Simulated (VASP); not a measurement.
# Ru (P6_3/mmc) in VASP: single point with PBE

Aim: the single point of Ru with PBE.

Everything below comes from runs of VASP 6.6.1. Logs are shortened: lines on timing, memory, paths and dates and some standing lists are left out, and cuts for length are marked.

## Step 1: The cell of the first run

It takes space group P6_3/mmc (No. 194, hexagonal). Conventional cell: a = 2.719 Å, b = 2.719 Å, c = 4.298 Å, α = 90.00°, β = 90.00°, γ = 120.00°. Within 3.5 Å of Ru (site symmetry -6m2) lie 12 Ru at 2.66 to 2.72 Å.

## Step 2: Single point, PBE

INCAR

```
SYSTEM = Ru
ALGO = Normal
EDIFF = 1E-6
ENCUT = 500
GGA = PE
GGA_COMPAT = .FALSE.
ISIF = 2
ISMEAR = 0
LASPH = .TRUE.
LCHARG = .FALSE.
LREAL = .FALSE.
LWAVE = .FALSE.
NBANDS = 21
NELM = 120
PREC = Accurate
SIGMA = 0.05
```

KPOINTS

```
k-points
0
G
  18 18 10
  0 0 0
```

POSCAR

```
Ru
1.0
    2.7194291604      0.0000000000      0.0000000000
   -1.3597145802      2.3550947367      0.0000000000
    0.0000000000      0.0000000000      4.2975828232
Ru
2
Direct
    0.3333333333      0.6666666667      0.7500000000
    0.6666666667      0.3333333333      0.2500000000
```

Potentials or basis: VASP PAW PBE potentials, release 64 (Ru_pv).

Started as:

```console
$ cat potpaw_PBE.64/Ru_pv/POTCAR > POTCAR
$ mpirun -np 1 vasp_std > vasp.out
```

OUTCAR:

```text
SYSTEM = Ru
   EDIFF = 1E-6
   ENCUT = 500
   GGA = PE
   ISIF = 2
   ISMEAR = 0
   LASPH = .TRUE.
   LREAL = .FALSE.
   NELM = 120
   PREC = Accurate

 ion  position               nearest neighbor table
   1  0.333  0.667  0.750-   2 2.66   2 2.66   2 2.66   2 2.66   2 2.66   2 2.66
   2  0.667  0.333  0.250-   1 2.66   1 2.66   1 2.66   1 2.66   1 2.66   1 2.66

  LATTYP: Found a hexagonal cell.
 ALAT       =     2.7194291604
 C/A-ratio  =     1.5803253439

  Lattice vectors:

 A1 = (   2.7194291604,   0.0000000000,   0.0000000000)
 A2 = (  -1.3597145802,   2.3550947367,   0.0000000000)
 A3 = (   0.0000000000,   0.0000000000,   4.2975828232)

Analysis of symmetry for initial positions (statically):
=====================================================================
 Subroutine PRICEL returns:
 Original cell was already a primitive cell.

 Routine SETGRP: Setting up the symmetry group for a
 hexagonal supercell.

 Subroutine GETGRP returns: Found 24 space group operations
 (whereof 12 operations were pure point group operations)
 out of a pool of 24 trial point group operations.

The static configuration has the point symmetry D_3d.
 The point group associated with its full space group is D_6h.

Analysis of symmetry for dynamics (positions and initial velocities):
=====================================================================
 Subroutine PRICEL returns:
 Original cell was already a primitive cell.

 Routine SETGRP: Setting up the symmetry group for a
 hexagonal supercell.

 Subroutine GETGRP returns: Found 24 space group operations
 (whereof 12 operations were pure point group operations)
 out of a pool of 24 trial point group operations.

The dynamic configuration has the point symmetry D_3d.
 The point group associated with its full space group is D_6h.

 Subroutine INISYM returns: Found 24 space group operations
 (whereof 12 operations are pure point group operations),
 and found     1 'primitive' translations

----------------------------------------------------------------------------------------

                                     Primitive cell

  volume of cell :      27.5239

  direct lattice vectors                    reciprocal lattice vectors
     2.719429160  0.000000000  0.000000000     0.367724232  0.212305684  0.000000000
    -1.359714580  2.355094737  0.000000000     0.000000000  0.424611369  0.000000000
     0.000000000  0.000000000  4.297582823     0.000000000  0.000000000  0.232688942

  length of vectors
     2.719429160  2.719429160  4.297582823     0.424611369  0.424611369  0.232688942

  position of ions in fractional coordinates (direct lattice)
     0.333333333  0.666666667  0.750000000
     0.666666667  0.333333333  0.250000000

  ion indices of the primitive-cell ions
   primitive index   ion index
                 1           1
                 2           2

----------------------------------------------------------------------------------------

 KPOINTS: k-points

Automatic generation of k-mesh.
 Grid dimensions read from file:
 generate k-points for:   18   18   10

 Generating k-lattice:

  Cartesian coordinates                     Fractional coordinates (reciprocal lattice)
     0.020429124  0.011794760  0.000000000     0.055555556  0.000000000  0.000000000
     0.000000000  0.023589520  0.000000000     0.000000000  0.055555556  0.000000000
     0.000000000  0.000000000  0.023268894     0.000000000  0.000000000  0.100000000

  Length of vectors
     0.023589520  0.023589520  0.023268894

  Shift w.r.t. Gamma in fractional coordinates (k-lattice)
     0.000000000  0.000000000  0.000000000

 Subroutine IBZKPT returns following result:
 ===========================================

 Found    222 irreducible k-points:

 Following reciprocal coordinates:
            Coordinates               Weight
  0.000000  0.000000  0.000000      1.000000
  0.055556  0.000000  0.000000      6.000000
  0.111111  0.000000  0.000000      6.000000
  0.166667  0.000000  0.000000      6.000000
  0.222222  0.000000  0.000000      6.000000
  0.277778  0.000000  0.000000      6.000000
[... 16 lines left out ...]
  0.333333  0.111111  0.000000     12.000000
  0.388889  0.111111  0.000000     12.000000
 [... further k-points ...]
   k-points           NKPTS =    222   k-points in BZ     NKDIM =    222   number of bands    NBANDS=     21
   number of dos      NEDOS =    301   number of ions     NIONS =      2
   total plane-waves  NPLWV =  12800
   dimension x,y,z NGX =    20 NGY =   20 NGZ =   32
   dimension x,y,z NGXF=    40 NGYF=   40 NGZF=   64
   ions per type =               2
   NGX,Y,Z   is equivalent  to a cutoff of  12.23, 12.23, 12.38 a.u.
   NGXF,Y,Z  is equivalent  to a cutoff of  24.45, 24.45, 24.76 a.u.
 SYSTEM =  Ru
   PREC   = accura    normal or accurate (medium, high low for compatibility)
   ISTART =      0    job   : 0-new  1-cont  2-samecut
   ICHARG =      2    charge: 1-file 2-atom 10-const
   ISPIN  =      1    spin polarized calculation?
   LNONCOLLINEAR =      F non collinear calculations
   LSORBIT =      F    spin-orbit coupling
   LASPH  =      T    aspherical Exc in radial PAW
   ENCUT  =  500.0 eV  36.75 Ry    6.06 a.u.   4.96  4.96  7.84*2*pi/ulx,y,z
   NELM   =    120;   NELMIN=  2; NELMDL= -5     # of ELM steps
   EDIFF  = 0.1E-05   stopping-criterion for ELM
   LREAL  =      F    real-space projection
   EDIFFG = 0.1E-04   stopping-criterion for IOM
   NSW    =      0    number of steps for IOM
   IBRION =     -1    ionic relax: 0-MD 1-quasi-New 2-CG
   NFREE  =      0    steps in history (QN), initial steepest desc. (CG)
   ISIF   =      2    stress and relaxation
   ISYM   =      2    0-nonsym 1-usesym 2-fastsym
   POTIM  = 0.5000    time-step for ionic-motion
   TEBEG  =    0.0;   TEEND  =   0.0 temperature during run
   PSTRESS=    0.0 pullay stress
   NELECT =      28.0000    total number of electrons
   NUPDOWN=      -1.0000    fix difference up-down
   EMIN   =  10.00;   EMAX   =-10.00  energy-range for DOS
   EFERMI =   0.00;   METHOD = LEGACY
   ISMEAR =     0;   SIGMA  =   0.05  broadening in eV -4-tet -1-fermi 0-gaus
   EFERMI_NEDOS =   21; number of points for ismear=-14 and -15
   IALGO  =     38    algorithm
   IMIX   =      4    mixing-type and parameters
     AMIX     =   0.40;   BMIX     =  1.00
     AMIX_MAG =   1.60;   BMIX_MAG =  1.00
  volume/ion in A,a.u.               =      13.76        92.87
  Fermi-wavevector in a.u.,A,eV,Ry     =   1.646483  3.111403 36.884141  2.710908
  Thomas-Fermi vector in A             =   2.736104
   LORBIT       =      0    0 simple, 1 ext, 2 COOP (PROOUT), +10 PAW based schemes
   GGA     = PE    functional components
   LHFCALC =     F    Hartree Fock is set to
   AEXX    =    0.0000 exact exchange contribution
   IVDW    =     0    specifies the selected vdW correction
   LEPSILON=     F    determine dielectric tensor
   LRPA    =     F    only Hartree local field effects (RPA)
 non-spin polarized calculation
 Gauss-broadening in eV      SIGMA  =   0.05
  energy-cutoff  :      500.00
  volume of cell :       27.52
 maximum number of plane-waves:       732
 NGX is ok and might be reduce to    20

 number of electron      28.0000013 magnetization

 Free energy of the ion-electron system (eV)
  ---------------------------------------------------
  ext. energy  EPLUGINS =         0.00000000
  ---------------------------------------------------
  free energy    TOTEN  =       -18.46808509 eV

  energy without entropy =      -18.46544341  energy(sigma->0) =      -18.46676425

 E-fermi :  12.5837     XC(G=0): -14.0354

 val. band max:       12.5794277347   @ k =   0.1667   0.0000   0.4000
 cond. band min:      12.5865125858   @ k =   0.1667   0.1111   0.3000
 fundamental gap:      0.0070848511
 Fermi energy:        12.5836976326

 k-point     1 :       0.0000    0.0000    0.0000
  band No.  band energies     occupation
      1     -31.0029      2.00000
      2     -30.1098      2.00000
      3     -30.1098      2.00000
      4     -29.9455      2.00000
      5     -29.9455      2.00000
      6     -29.9063      2.00000
[... 13 lines left out ...]
     20      23.0361      0.00000
     21      23.0493      0.00000

 k-point     2 :       0.0556    0.0000    0.0000
  band No.  band energies     occupation
      1     -30.9928      2.00000
      2     -30.1312      2.00000
      3     -30.1171      2.00000
      4     -29.9680      2.00000
      5     -29.9485      2.00000
      6     -29.9110      2.00000
[... 13 lines left out ...]
     20      23.0361      0.00000
     21      23.0486      0.00000

 k-point     3 :       0.1111    0.0000    0.0000
  band No.  band energies     occupation
      1     -30.9631      2.00000
      2     -30.1928      2.00000
      3     -30.1377      2.00000
      4     -30.0318      2.00000
      5     -29.9571      2.00000
      6     -29.9251      2.00000
[... 13 lines left out ...]
     20      23.0360      0.00000
     21      23.0465      0.00000

 k-point     4 :       0.1667    0.0000    0.0000
  band No.  band energies     occupation
      1     -30.9156      2.00000
      2     -30.2872      2.00000
      3     -30.1685      2.00000
      4     -30.1280      2.00000
      5     -29.9711      2.00000
      6     -29.9488      2.00000
[... 13 lines left out ...]
     20      23.0360      0.00000
     21      23.0442      0.00000

 k-point     5 :       0.2222    0.0000    0.0000
  band No.  band energies     occupation
      1     -30.8533      2.00000
      2     -30.4032      2.00000
      3     -30.2433      2.00000
      4     -30.2052      2.00000
      5     -29.9891      2.00000
      6     -29.9818      2.00000
[... 13 lines left out ...]
     20      23.0360      0.00000
     21      23.0420      0.00000

 k-point     6 :       0.2778    0.0000    0.0000
  band No.  band energies     occupation
      1     -30.7803      2.00000
      2     -30.5265      2.00000
      3     -30.3629      2.00000
      4     -30.2432      2.00000
      5     -30.0235      2.00000
      6     -30.0091      2.00000
[... 13 lines left out ...]
     20      23.0359      0.00000
     21      23.0401      0.00000

 k-point     7 :       0.3333   -0.0000    0.0000
  band No.  band energies     occupation
      1     -30.7021      2.00000
      2     -30.6423      2.00000
      3     -30.4726      2.00000
      4     -30.2781      2.00000
      5     -30.0722      2.00000
      6     -30.0284      2.00000
[... 13 lines left out ...]
     20      23.0350      0.00000
     21      23.0367      0.00000
[... 291 lines left out ...]
      1     -30.8276      2.00000
      2     -30.4105      2.00000
      3     -30.3416      2.00000
      4     -30.1767      2.00000
      5     -30.0238      2.00000
      6     -29.9960      2.00000
[... 13 lines left out ...]
     20      23.0360      0.00000
     21      23.0418      0.00000

 k-point    21 :       0.2222    0.1111    0.0000
  band No.  band energies     occupation
      1     -30.7563      2.00000
      2     -30.5215      2.00000
      3     -30.4268      2.00000
      4     -30.2353      2.00000
      5     -30.0517      2.00000
      6     -30.0379      2.00000
[... 13 lines left out ...]
     20      23.0359      0.00000
     21      23.0406      0.00000

 k-point    22 :       0.2778    0.1111    0.0000
  band No.  band energies     occupation
      1     -30.6795      2.00000
      2     -30.6295      2.00000
      3     -30.5013      2.00000
      4     -30.2910      2.00000
      5     -30.0869      2.00000
      6     -30.0768      2.00000
[... 13 lines left out ...]
     20      23.0350      0.00000
     21      23.0370      0.00000

 k-point    23 :       0.3333    0.1111    0.0000
  band No.  band energies     occupation
      1     -30.7178      2.00000
      2     -30.6045      2.00000
      3     -30.5609      2.00000
      4     -30.3360      2.00000
      5     -30.1391      2.00000
      6     -30.0969      2.00000
[... 13 lines left out ...]
     20      23.0357      0.00000
     21      23.2953      0.00000

 k-point    24 :       0.3889    0.1111    0.0000
  band No.  band energies     occupation
      1     -30.7752      2.00000
      2     -30.5998      2.00000
      3     -30.5438      2.00000
      4     -30.3649      2.00000
      5     -30.1850      2.00000
      6     -30.1100      2.00000
[... 13 lines left out ...]
     20      23.0353      0.00000
     21      23.6444      0.00000

 [... further k-points ...]
[... 5 lines left out ...]
  --------------------------------------------------------------------------------------
  -------------------------------------------------------------------------------------
  Total       -0.0088635     -0.0088635     -0.0049095     -0.0000000      0.0000000     -0.0000000
  in kB       -0.5159456     -0.5159456     -0.2857814     -0.0000000      0.0000000     -0.0000000
  external PRESSURE =      -0.4392242 kB  Pullay stress =       0.0000000 kB

 VOLUME and BASIS-vectors are now :
 -----------------------------------------------------------------------------
  energy-cutoff  :      500.00
  volume of cell :       27.52
      direct lattice vectors                 reciprocal lattice vectors
     2.719429160  0.000000000  0.000000000     0.367724232  0.212305684  0.000000000
    -1.359714580  2.355094737  0.000000000     0.000000000  0.424611369  0.000000000
     0.000000000  0.000000000  4.297582823     0.000000000  0.000000000  0.232688942

 POSITION                                       TOTAL-FORCE (eV/Angst)
 -----------------------------------------------------------------------------------
     -0.00000      1.57006      3.22319        -0.000000      0.000000      0.000000
      1.35971      0.78503      1.07440         0.000000     -0.000000      0.000000
 -----------------------------------------------------------------------------------
    total drift:                                0.000000     -0.000000      0.000000

  FREE ENERGIE OF THE ION-ELECTRON SYSTEM (eV)
  ---------------------------------------------------
  free  energy   TOTEN  =       -18.4680850948 eV

  energy  without entropy=      -18.4654434131  energy(sigma->0) =      -18.46676425
```

Wall time 85 s (1 thread of Intel Xeon (Emerald Rapids), shared host); peak memory 0.21 GiB.

What came out:

```
Free energy            : -18.4681 eV
Pressure               : 0.0 GPa
Band gap on the k mesh : zero (bands 14 and 15 overlap by 3.07 eV)
```

Levels at points of the mesh, in eV from the Fermi level:
```tsv
k point	band 11	band 12	band 13	band 14	band 15	band 16	band 17	band 18
(0.00, 0.00, 0.00)	-2.35	-1.86	-1.86	-1.36	-1.36	1.17	1.17	1.30
(0.50, 0.00, 0.00)	-2.02	-1.76	-1.47	1.40	1.81	1.89	4.00	6.04
(0.00, 0.00, 0.50)	-2.70	-2.70	-2.65	-2.65	0.54	0.54	0.54	0.54
(0.50, 0.00, 0.50)	-1.03	-1.03	0.45	0.45	1.65	1.65	3.35	3.35
```
